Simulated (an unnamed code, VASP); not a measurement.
# BaTiO3: VASP beside the unnamed code

File INCAR:

```
SYSTEM = BaTiO3
PREC     = Accurate       ! precision mode
ENCUT    = 1340           ! plane-wave cutoff, eV
EDIFF    = 1E-6           ! SCF threshold, eV
ISMEAR   = 0              ! smearing method
SIGMA    = 0.05           ! smearing width, eV
LREAL    = .FALSE.        ! projectors in reciprocal space
LASPH    = .TRUE.         ! aspherical terms in the spheres
NELM     = 120            ! most SCF steps
ALGO     = Normal         ! electronic algorithm
ISIF     = 2              ! what is computed and relaxed
LWAVE    = .FALSE.        ! write WAVECAR
LCHARG   = .FALSE.        ! write CHGCAR
GGA      = PE             ! functional
NBANDS   = 28             ! bands
GGA_COMPAT= .FALSE.
```

The input KPOINTS:

```
regular mesh
0
G
  6 6 6
  0 0 0
```

Contents of POSCAR:

```
BaTiO3
1.0
    2.9919088721      1.6529946342      2.3563003940
   -2.9919088721      1.6529946342      2.3563003940
    0.0000000000     -3.3059892684      2.3563003940
Ba Ti O
1 1 3
Direct
    0.0049545205      0.0049545205      0.0049545205
    0.5191875227      0.5191875227      0.5191875227
    0.4883938465      0.4883938465      0.9777702638
    0.4883938465      0.9777702638      0.4883938465
    0.9777702638      0.4883938465      0.4883938465
```

Input for the unnamed code:

```yaml
crystal:
  lattice:
    - [2.9919088721, 1.6529946342, 2.356300394]
    - [-2.9919088721, 1.6529946342, 2.356300394]
    - [0.0, -3.3059892684, 2.356300394]
  atoms:
    - { symbol: Ba, position: [0.0049545205, 0.0049545205, 0.0049545205] }
    - { symbol: Ti, position: [0.5191875227, 0.5191875227, 0.5191875227] }
    - { symbol: O, position: [0.4883938465, 0.4883938465, 0.9777702638] }
    - { symbol: O, position: [0.4883938465, 0.9777702638, 0.4883938465] }
    - { symbol: O, position: [0.9777702638, 0.4883938465, 0.4883938465] }
basis:
  ecutwfc: 420
kpoints:
  mp_grid: { grid: [6, 6, 6] }
hamiltonian:
  xc: pbe
scf:
  occupations: { method: gaussian, width: 0.05 }
  initial_density: { chi_scale: 0.3 }
output:
  forces: true
  eigenvalues: true
  stress: true
```

Alike in both runs: task single point; functional PBE; k mesh 6 × 6 × 6; occupations gaussian, width 0.05 eV; no spin polarisation.

```csv
,VASP,unnamed code
version,VASP 6.6.1,unnamed code
potentials or method,"VASP PAW PBE potentials, release 64 (Ba_sv, Ti_sv, O_h)","scalar-relativistic, plane waves, PAW"
plane-wave cutoff (eV),1340,420
valence electrons in the cell,40,40
```

```csv
,VASP,unnamed code,unnamed code less VASP
gap on the k mesh at the Fermi level (eV),2.35,2.38,+0.031
pressure (GPa),-5.0,-6.2,-1.15
"traceless stress, the component that is largest in VASP (GPa)",-5.72,-5.64,+0.085
rms of the force components (eV/Å),0.212,0.227,+0.0153
```

Atom by atom the forces differ by 0.024 eV/Å (rms over components). The functional is the same, so the differences come from potentials, cutoffs and numerics.

Neither program's run includes spin-orbit coupling.

Cost of the runs:

- unnamed code: 21 s of wall time on 1 thread of an Arm Neoverse V2, started by `dft run input.yaml --threads 1 --pin off --max-ram 2560MiB --backend cpu --events-out ev --progress --plain --runs-dir out`.

Each time is that of a single run on a host shared with other jobs, which can slow it. A run may also have computed things that aren't shown. The unnamed code was a development build.
